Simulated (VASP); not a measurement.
# Re (R-3) in VASP: single point with PBE

Aim: the single point of Re with PBE.

All numbers are computed with VASP 6.6.1; they aren't measurements. Logs are shortened: lines on timing, memory, paths and dates and some standing lists are left out, and cuts for length are marked.

## 1. The cell of the first run

Symmetry: R-3, No. 148, trigonal system. The conventional cell has a = 9.354 Å, b = 9.354 Å, c = 3.671 Å, α = 90.00°, β = 90.00°, γ = 120.00°. Within 2.4 Å of Re (site symmetry 1) lie 2 Re at 1.80 Å.

## 2. Single point, PBE

File INCAR:

```
PREC = Accurate
ENCUT = 520
EDIFF = 1E-7
ISMEAR = 0
SIGMA = 0.1
LREAL = F
LASPH = T
NELM = 100
ALGO = Normal
ISIF = 2
LWAVE = F
LCHARG = F
GGA = PE
NBANDS = 30
```

File KPOINTS:

```
regular mesh
0
Gamma
  6 6 6
```

File POSCAR:

```
Re
1.0
    4.6768741649      2.7001945580      1.2235894593
   -4.6768741649      2.7001945580      1.2235894593
    0.0000000000     -5.4003891161      1.2235894593
Re
6
Direct
    0.5845000000      0.3510000000      0.2465000000
    0.2465000000      0.5845000000      0.3510000000
    0.3510000000      0.2465000000      0.5845000000
    0.4155000000      0.6490000000      0.7535000000
    0.7535000000      0.4155000000      0.6490000000
    0.6490000000      0.7535000000      0.4155000000
```

Potentials or basis: VASP PAW PBE potentials, release 64 (Re).

Run with:

```sh
$ cat potpaw_PBE.64/Re/POTCAR > POTCAR
$ mpirun -np 1 vasp_std > vasp.out
```

OUTCAR:

```text
PREC = Accurate
   ENCUT = 520
   EDIFF = 1E-7
   ISMEAR = 0
   LREAL = F
   LASPH = T
   NELM = 100
   ISIF = 2
   GGA = PE

 ion  position               nearest neighbor table
   1  0.584  0.351  0.246-   6 1.80   5 1.80   3 2.80   2 2.80   2 2.99   3 2.99   4 3.02   4 3.21
                             5 3.31   6 3.31   4 3.33
   2  0.246  0.584  0.351-   6 1.80   4 1.80   3 2.80   1 2.80   1 2.99   3 2.99   5 3.02   5 3.21
                             4 3.31   6 3.31   5 3.33
   3  0.351  0.246  0.584-   5 1.80   4 1.80   1 2.80   2 2.80   2 2.99   1 2.99   6 3.02   6 3.21
                             4 3.31   5 3.31   6 3.33
   4  0.416  0.649  0.754-   3 1.80   2 1.80   6 2.80   5 2.80   5 2.99   6 2.99   1 3.02   1 3.21
                             2 3.31   3 3.31   1 3.33
   5  0.754  0.416  0.649-   3 1.80   1 1.80   6 2.80   4 2.80   4 2.99   6 2.99   2 3.02   2 3.21
                             1 3.31   3 3.31   2 3.33
   6  0.649  0.754  0.416-   2 1.80   1 1.80   4 2.80   5 2.80   5 2.99   4 2.99   3 3.02   3 3.21
                             1 3.31   2 3.31   3 3.33

  LATTYP: Found a trigonal (rhomboedric) cell.
 ALAT       =     5.5372713289
 COS(alpha) =    -0.4267561603

  Lattice vectors:

 A1 = (   4.6768741649,   2.7001945580,   1.2235894593)
 A2 = (  -4.6768741649,   2.7001945580,   1.2235894593)
 A3 = (   0.0000000000,  -5.4003891161,   1.2235894593)

Analysis of symmetry for initial positions (statically):
=====================================================================
 Subroutine PRICEL returns:
 Original cell was already a primitive cell.

 Routine SETGRP: Setting up the symmetry group for a
 trigonal (rhombohedral) supercell.

 Subroutine GETGRP returns: Found  6 space group operations
 (whereof  6 operations were pure point group operations)
 out of a pool of 12 trial point group operations.

The static configuration has the point symmetry S_6 .

Analysis of symmetry for dynamics (positions and initial velocities):
=====================================================================
 Subroutine PRICEL returns:
 Original cell was already a primitive cell.

 Routine SETGRP: Setting up the symmetry group for a
 trigonal (rhombohedral) supercell.

 Subroutine GETGRP returns: Found  6 space group operations
 (whereof  6 operations were pure point group operations)
 out of a pool of 12 trial point group operations.

The dynamic configuration has the point symmetry S_6 .

 Subroutine INISYM returns: Found  6 space group operations
 (whereof  6 operations are pure point group operations),
 and found     1 'primitive' translations

----------------------------------------------------------------------------------------

                                     Primitive cell

  volume of cell :      92.7124

  direct lattice vectors                    reciprocal lattice vectors
     4.676874165  2.700194558  1.223589459     0.106909013  0.061723947  0.272422528
    -4.676874165  2.700194558  1.223589459    -0.106909013  0.061723947  0.272422528
     0.000000000 -5.400389116  1.223589459     0.000000000 -0.123447895  0.272422528

  length of vectors
     5.537271329  5.537271329  5.537271329     0.299087640  0.299087640  0.299087640

  position of ions in fractional coordinates (direct lattice)
     0.584500000  0.351000000  0.246500000
     0.246500000  0.584500000  0.351000000
     0.351000000  0.246500000  0.584500000
     0.415500000  0.649000000  0.753500000
     0.753500000  0.415500000  0.649000000
     0.649000000  0.753500000  0.415500000

  ion indices of the primitive-cell ions
   primitive index   ion index
                 1           1
                 2           2
                 3           3
                 4           4
                 5           5
                 6           6

----------------------------------------------------------------------------------------

 KPOINTS: regular mesh

Automatic generation of k-mesh.
 Grid dimensions read from file:
 generate k-points for:    6    6    6

 Generating k-lattice:

  Cartesian coordinates                     Fractional coordinates (reciprocal lattice)
     0.017818169  0.010287325  0.045403755     0.166666667  0.000000000 -0.000000000
    -0.017818169  0.010287325  0.045403755     0.000000000  0.166666667 -0.000000000
     0.000000000 -0.020574649  0.045403755    -0.000000000 -0.000000000  0.166666667

  Length of vectors
     0.049847940  0.049847940  0.049847940

  Shift w.r.t. Gamma in fractional coordinates (k-lattice)
     0.000000000  0.000000000  0.000000000

 Subroutine IBZKPT returns following result:
 ===========================================

 Found     40 irreducible k-points:

 Following reciprocal coordinates:
            Coordinates               Weight
  0.000000  0.000000  0.000000      1.000000
  0.166667 -0.000000  0.000000      6.000000
  0.333333  0.000000  0.000000      6.000000
  0.500000  0.000000  0.000000      3.000000
  0.166667  0.166667  0.000000      6.000000
  0.333333  0.166667  0.000000      6.000000
[... 16 lines left out ...]
  0.333333  0.333333  0.166667      6.000000
  0.500000  0.333333  0.166667      6.000000
 [... further k-points ...]
   k-points           NKPTS =     40   k-points in BZ     NKDIM =     40   number of bands    NBANDS=     30
   number of dos      NEDOS =    301   number of ions     NIONS =      6
   total plane-waves  NPLWV =  74088
   dimension x,y,z NGX =    42 NGY =   42 NGZ =   42
   dimension x,y,z NGXF=    84 NGYF=   84 NGZF=   84
   ions per type =               6
   NGX,Y,Z   is equivalent  to a cutoff of  12.61, 12.61, 12.61 a.u.
   NGXF,Y,Z  is equivalent  to a cutoff of  25.22, 25.22, 25.22 a.u.
 SYSTEM =  unknown system
   PREC   = accura    normal or accurate (medium, high low for compatibility)
   ISTART =      0    job   : 0-new  1-cont  2-samecut
   ICHARG =      2    charge: 1-file 2-atom 10-const
   ISPIN  =      1    spin polarized calculation?
   LNONCOLLINEAR =      F non collinear calculations
   LSORBIT =      F    spin-orbit coupling
   LASPH  =      T    aspherical Exc in radial PAW
   ENCUT  =  520.0 eV  38.22 Ry    6.18 a.u.  10.30 10.30 10.30*2*pi/ulx,y,z
   NELM   =    100;   NELMIN=  2; NELMDL= -5     # of ELM steps
   EDIFF  = 0.1E-06   stopping-criterion for ELM
   LREAL  =      F    real-space projection
   EDIFFG = 0.1E-05   stopping-criterion for IOM
   NSW    =      0    number of steps for IOM
   IBRION =     -1    ionic relax: 0-MD 1-quasi-New 2-CG
   NFREE  =      0    steps in history (QN), initial steepest desc. (CG)
   ISIF   =      2    stress and relaxation
   ISYM   =      2    0-nonsym 1-usesym 2-fastsym
   POTIM  = 0.5000    time-step for ionic-motion
   TEBEG  =    0.0;   TEEND  =   0.0 temperature during run
   PSTRESS=    0.0 pullay stress
   NELECT =      42.0000    total number of electrons
   NUPDOWN=      -1.0000    fix difference up-down
   EMIN   =  10.00;   EMAX   =-10.00  energy-range for DOS
   EFERMI =   0.00;   METHOD = LEGACY
   ISMEAR =     0;   SIGMA  =   0.10  broadening in eV -4-tet -1-fermi 0-gaus
   EFERMI_NEDOS =   21; number of points for ismear=-14 and -15
   IALGO  =     38    algorithm
   IMIX   =      4    mixing-type and parameters
     AMIX     =   0.40;   BMIX     =  1.00
     AMIX_MAG =   1.60;   BMIX_MAG =  1.00
  volume/ion in A,a.u.               =      15.45       104.28
  Fermi-wavevector in a.u.,A,eV,Ry     =   1.257319  2.375988 21.508772  1.580850
  Thomas-Fermi vector in A             =   2.390983
   LORBIT       =      0    0 simple, 1 ext, 2 COOP (PROOUT), +10 PAW based schemes
   GGA     = PE    functional components
   LHFCALC =     F    Hartree Fock is set to
   AEXX    =    0.0000 exact exchange contribution
   IVDW    =     0    specifies the selected vdW correction
   LEPSILON=     F    determine dielectric tensor
   LRPA    =     F    only Hartree local field effects (RPA)
 non-spin polarized calculation
 Gauss-broadening in eV      SIGMA  =   0.10
  energy-cutoff  :      520.00
  volume of cell :       92.71
 maximum number of plane-waves:      2510
 NGX is ok and might be reduce to    42

 number of electron      41.9999999 magnetization

 Free energy of the ion-electron system (eV)
  ---------------------------------------------------
  ext. energy  EPLUGINS =         0.00000000
  ---------------------------------------------------
  free energy    TOTEN  =       -28.19406645 eV

  energy without entropy =      -28.16186440  energy(sigma->0) =      -28.17796543

 E-fermi :   8.2120     XC(G=0): -12.8532

 val. band max:        8.2079303600   @ k =   0.5000   0.3333   0.1667
 cond. band min:       8.2253173044   @ k =  -0.3333   0.3333   0.3333
 fundamental gap:      0.0173869444
 Fermi energy:         8.2120498024

 k-point     1 :       0.0000    0.0000    0.0000
  band No.  band energies     occupation
      1      -2.2537      2.00000
      2      -0.9740      2.00000
      3      -0.5162      2.00000
      4      -0.5162      2.00000
      5      -0.3577      2.00000
      6      -0.3577      2.00000
[... 22 lines left out ...]
     29      11.7466      0.00000
     30      13.1190      0.00000

 k-point     2 :       0.1667   -0.0000    0.0000
  band No.  band energies     occupation
      1      -2.1950      2.00000
      2      -0.5956      2.00000
      3      -0.4515      2.00000
      4      -0.3714      2.00000
      5      -0.3013      2.00000
      6      -0.2003      2.00000
[... 22 lines left out ...]
     29      11.6422      0.00000
     30      12.2581      0.00000

 k-point     3 :       0.3333    0.0000    0.0000
  band No.  band energies     occupation
      1      -2.1850      2.00000
      2      -0.3879      2.00000
      3      -0.2819      2.00000
      4      -0.1123      2.00000
      5      -0.0338      2.00000
      6       0.5247      2.00000
[... 682 lines left out ...]
     29      12.6800      0.00000
     30      13.0865      0.00000

 k-point    24 :       0.5000    0.3333    0.1667
  band No.  band energies     occupation
      1      -2.1955      2.00000
      2      -0.7989      2.00000
      3      -0.7187      2.00000
      4      -0.2957      2.00000
      5      -0.1781      2.00000
      6       0.0882      2.00000
[... 22 lines left out ...]
     29      12.9185      0.00000
     30      13.5050      0.00000

 [... further k-points ...]

------------------------ aborting loop because EDIFF is reached ----------------------------------------

  FORCE on cell =-STRESS in cart. coord.  units (eV):
  Direction    XX          YY          ZZ          XY          YZ          ZX
  --------------------------------------------------------------------------------------
  -------------------------------------------------------------------------------------
  Total      121.4282363    121.4282363     54.5730078     -0.0000027     -0.0000000     -0.0000000
  in kB     2098.4206400   2098.4206399    943.0848164     -0.0000462     -0.0000000     -0.0000000
  external PRESSURE =    1713.3086987 kB  Pullay stress =       0.0000000 kB

 VOLUME and BASIS-vectors are now :
 -----------------------------------------------------------------------------
  energy-cutoff  :      520.00
  volume of cell :       92.71
      direct lattice vectors                 reciprocal lattice vectors
     4.676874165  2.700194558  1.223589459     0.106909013  0.061723947  0.272422528
    -4.676874165  2.700194558  1.223589459    -0.106909013  0.061723947  0.272422528
     0.000000000 -5.400389116  1.223589459     0.000000000 -0.123447895  0.272422528

 POSITION                                       TOTAL-FORCE (eV/Angst)
 -----------------------------------------------------------------------------------
      1.09205      1.19484      1.44628        16.178566     17.848013    -22.317255
     -1.58078      0.34833      1.44628       -23.546115      5.087042    -22.317255
      0.48873     -1.54316      1.44628         7.367550    -22.935055    -22.317255
     -1.09205     -1.19484      2.22449       -16.178566    -17.848013     22.317255
      1.58078     -0.34833      2.22449        23.546115     -5.087042     22.317255
     -0.48873      1.54316      2.22449        -7.367550     22.935055     22.317255
 -----------------------------------------------------------------------------------
    total drift:                               -0.000000      0.000000      0.000000

  FREE ENERGIE OF THE ION-ELECTRON SYSTEM (eV)
  ---------------------------------------------------
  free  energy   TOTEN  =       -28.1940664468 eV

  energy  without entropy=      -28.1618644048  energy(sigma->0) =      -28.17796543
```

It took 2.1 min on 1 thread of Intel Xeon 6975P-C (Granite Rapids), shared host; peak memory 0.28 GiB.

What came out:

* Free energy: -28.1941 eV
* Pressure: 171.3 GPa
* Largest force: 32.838 eV/Å
* Band gap on the k mesh: zero (bands 21 and 22 overlap by 1.04 eV)

Forces on the atoms (eV/Å):
```
Re   16.179  17.848 -22.317
Re  -23.546   5.087 -22.317
Re    7.368 -22.935 -22.317
Re  -16.179 -17.848  22.317
Re   23.546  -5.087  22.317
Re   -7.368  22.935  22.317
```

Levels at points of the mesh, in eV from the Fermi level:
```tsv
k point	band 19	band 20	band 21	band 22	band 23	band 24
(0.00, 0.00, 0.00)	-1.75	-0.21	0.59	1.01	1.01	1.21
(0.50, 0.00, 0.00)	-1.42	-0.61	-0.07	0.06	0.35	0.98
(0.50, 0.50, 0.00)	-1.66	-0.37	-0.22	0.50	0.99	1.18
(0.50, 0.50, 0.50)	-1.51	-1.47	-0.45	-0.45	-0.33	-0.33
```

Caveat: atoms lie so close that the PAW spheres overlap strongly, which falsifies energies and pressures; the stress differs along the axes, from 94 to 210 GPa; spin-orbit coupling is left out, which moves the levels of the heavy elements; forces of over 1 eV/Å act on the atoms, so gaps and moduli don't describe the material at rest.
